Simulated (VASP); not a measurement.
# Pd (Fm-3m) in VASP: a series of runs, part 2 of 2

VASP 6.6.1. The steps go on from the part before.

## (3) Relaxation of cell and atoms, LDA

INCAR

```
ALGO = Normal ; EDIFF = 1E-7
EDIFFG = -0.005 ; ENCUT = 500
GGA_COMPAT = False ; IBRION = 2
ISIF = 3 ; ISMEAR = 0
LASPH = True ; LCHARG = False
LREAL = False ; LWAVE = False
NELM = 120 ; NELMIN = 4
NSW = 100 ; PREC = Accurate
SIGMA = 0.1
```

KPOINTS

```
k-points
0
Gamma
  18 18 18
```

POSCAR

```
Pd
1.0
    0.0000000000      1.9227552155      1.9227552155
    1.9227552155      0.0000000000      1.9227552155
    1.9227552155      1.9227552155      0.0000000000
Pd
1
Direct
    0.0000000000      0.0000000000      0.0000000000
```

Potentials or basis: VASP PAW LDA potentials, release 64 (Pd).

The run is started by

```
$ cat potpaw_LDA.64/Pd/POTCAR > POTCAR
$ mpirun -np 1 vasp_std > vasp.out
```

OUTCAR:

```text
EDIFF = 1E-7
   EDIFFG = -0.005
   ENCUT = 500
   IBRION = 2
   ISIF = 3
   ISMEAR = 0
   LASPH = True
   LREAL = False
   NELM = 120
   NELMIN = 4
   NSW = 100
   PREC = Accurate

 ion  position               nearest neighbor table
   1  0.000  0.000  0.000-

  LATTYP: Found a face centered cubic cell.
 ALAT       =     3.8455104310

  Lattice vectors:

 A1 = (   0.0000000000,   1.9227552155,   1.9227552155)
 A2 = (   1.9227552155,   0.0000000000,   1.9227552155)
 A3 = (   1.9227552155,   1.9227552155,   0.0000000000)

Analysis of symmetry for initial positions (statically):
=====================================================================
 Subroutine PRICEL returns:
 Original cell was already a primitive cell.

 Routine SETGRP: Setting up the symmetry group for a
 face centered cubic supercell.

 Subroutine GETGRP returns: Found 48 space group operations
 (whereof 48 operations were pure point group operations)
 out of a pool of 48 trial point group operations.

The static configuration has the point symmetry O_h .

Analysis of symmetry for dynamics (positions and initial velocities):
=====================================================================
 Subroutine PRICEL returns:
 Original cell was already a primitive cell.

 Routine SETGRP: Setting up the symmetry group for a
 face centered cubic supercell.

 Subroutine GETGRP returns: Found 48 space group operations
 (whereof 48 operations were pure point group operations)
 out of a pool of 48 trial point group operations.

The dynamic configuration has the point symmetry O_h .

 Subroutine INISYM returns: Found 48 space group operations
 (whereof 48 operations are pure point group operations),
 and found     1 'primitive' translations

----------------------------------------------------------------------------------------

                                     Primitive cell
[... 118 lines left out ...]
   LEPSILON=     F    determine dielectric tensor
   LRPA    =     F    only Hartree local field effects (RPA)
 conjugate gradient relaxation of ions
 non-spin polarized calculation
 Gauss-broadening in eV      SIGMA  =   0.10
  energy-cutoff  :      500.00
  volume of cell :       14.22
 maximum number of plane-waves:       371
   NGX =  9   NGY =  9   NGZ =  9

--------------------------------------- Ionic step        1  -------------------------------------------

 number of electron      10.0000005 magnetization

 Free energy of the ion-electron system (eV)
  ---------------------------------------------------
  ext. energy  EPLUGINS =         0.00000000
  ---------------------------------------------------
  free energy    TOTEN  =        -6.50344730 eV

  energy without entropy =       -6.49232660  energy(sigma->0) =       -6.49788695

------------------------ aborting loop because EDIFF is reached ----------------------------------------

  FORCE on cell =-STRESS in cart. coord.  units (eV):
  Direction    XX          YY          ZZ          XY          YZ          ZX
  --------------------------------------------------------------------------------------
  -------------------------------------------------------------------------------------
  Total       -0.0737025     -0.0737025     -0.0737025      0.0000000      0.0000000     -0.0000000
  in kB       -8.3059818     -8.3059818     -8.3059818      0.0000000      0.0000000     -0.0000000
  external PRESSURE =      -8.3059818 kB  Pullay stress =       0.0000000 kB
[... 57 lines left out ...]
--------------------------------------- Ionic step        3  -------------------------------------------

 number of electron      10.0000005 magnetization

 Free energy of the ion-electron system (eV)
  ---------------------------------------------------
  ext. energy  EPLUGINS =         0.00000000
  ---------------------------------------------------
  free energy    TOTEN  =        -6.50358335 eV

  energy without entropy =       -6.49252401  energy(sigma->0) =       -6.49805368

 E-fermi :  10.3083     XC(G=0): -13.7660

 val. band max:       10.3064388055   @ k =  -0.4444   0.3889   0.1111
 cond. band min:      10.3119751268   @ k =   0.5000   0.1111   0.0000
 fundamental gap:      0.0055363213
 Fermi energy:        10.3083350644

 k-point     1 :       0.0000    0.0000    0.0000
  band No.  band energies     occupation
      1       2.7459      2.00000
      2       7.2404      2.00000
      3       7.2404      2.00000
      4       7.2404      2.00000
      5       8.9994      2.00000
      6       8.9994      2.00000
      7      27.4404      0.00000
      8      32.3947      0.00000
      9      32.3947      0.00000
[... 265 lines left out ...]
 k-point    24 :      -0.2222    0.0556    0.0000
  band No.  band energies     occupation
      1       4.5078      2.00000
      2       6.9951      2.00000
      3       7.5919      2.00000
      4       7.6291      2.00000
      5       8.8590      2.00000
      6       9.4266      2.00000
      7      25.5085      0.00000
      8      28.6420      0.00000
      9      32.8784      0.00000

 [... further k-points ...]
[... 5 lines left out ...]
  --------------------------------------------------------------------------------------
  -------------------------------------------------------------------------------------
  Total       -0.0003107     -0.0003107     -0.0003107      0.0000000      0.0000000      0.0000000
  in kB       -0.0351397     -0.0351397     -0.0351397      0.0000000      0.0000000      0.0000000
  external PRESSURE =      -0.0351397 kB  Pullay stress =       0.0000000 kB
[... 16 lines left out ...]
  FREE ENERGIE OF THE ION-ELECTRON SYSTEM (eV)
  ---------------------------------------------------
  free  energy   TOTEN  =        -6.5035833477 eV

  energy  without entropy=       -6.4925240147  energy(sigma->0) =       -6.49805368

 reached required accuracy - stopping structural energy minimisation
```

CONTCAR:

```text
Pd
   1.00000000000000
     0.0000000000000000    1.9203899117551089    1.9203899117551089
     1.9203899117551089    0.0000000000000000    1.9203899117551089
     1.9203899117551089    1.9203899117551089   -0.0000000000000000
  Pd
     1
Direct
     0.0000000000000000    0.0000000000000000    0.0000000000000000

  0.00000000E+00  0.00000000E+00  0.00000000E+00
```

Run time: 23 s. Hardware: 1 thread of Intel Xeon 8481C, shared host; peak memory 0.15 GiB.

What came out:

```
Free energy                           : -6.5036 eV
Relaxed volume                        : 14.16 Å³/atom
Relaxed cell                          : a = 2.716 Å, b = 2.716 Å, c = 2.716 Å, α = 60.00°, β = 60.00°, γ = 60.00°
Space group after relaxing (to 0.1 Å) : Fm-3m (No. 225)
Energy gained by relaxing             : 0.1 meV/atom
Ionic steps                           : 3
Pressure after relaxing               : 0.0 GPa
Band gap on the k mesh                : zero (bands 5 and 6 overlap by 1.70 eV)
```

The path:
| step | energy change (eV) | largest force (eV/Å) | pressure (GPa) | volume (Å³) |
| --- | --- | --- | --- | --- |
| 1 | 0.0000 | 0.0000 | -0.83 | 14.22 |
| 2 | 0.0004 | 0.0000 | 1.61 | 14.07 |
| 3 | -0.0001 | 0.0000 | 0.00 | 14.16 |

Final structure:
```
CELL_PARAMETERS angstrom
0.00000 1.92039 1.92039
1.92039 0.00000 1.92039
1.92039 1.92039 0.00000
ATOMIC_POSITIONS crystal
Pd 0.00000 0.00000 0.00000
```

Levels at points of the mesh, in eV from the Fermi level:
```
           k point  band 3  band 4  band 5  band 6  band 7  band 8
(0.00, 0.00, 0.00)   -3.07   -3.07   -1.31   -1.31   17.13   22.09
(0.50, 0.00, 0.00)   -3.11   -0.02   -0.02    0.85    7.58   16.52
(0.50, 0.50, 0.00)   -0.04    0.32    0.32    3.24   11.14   13.28
```

The gap in the log of VASP goes by the Fermi energy; the results here count the filled bands.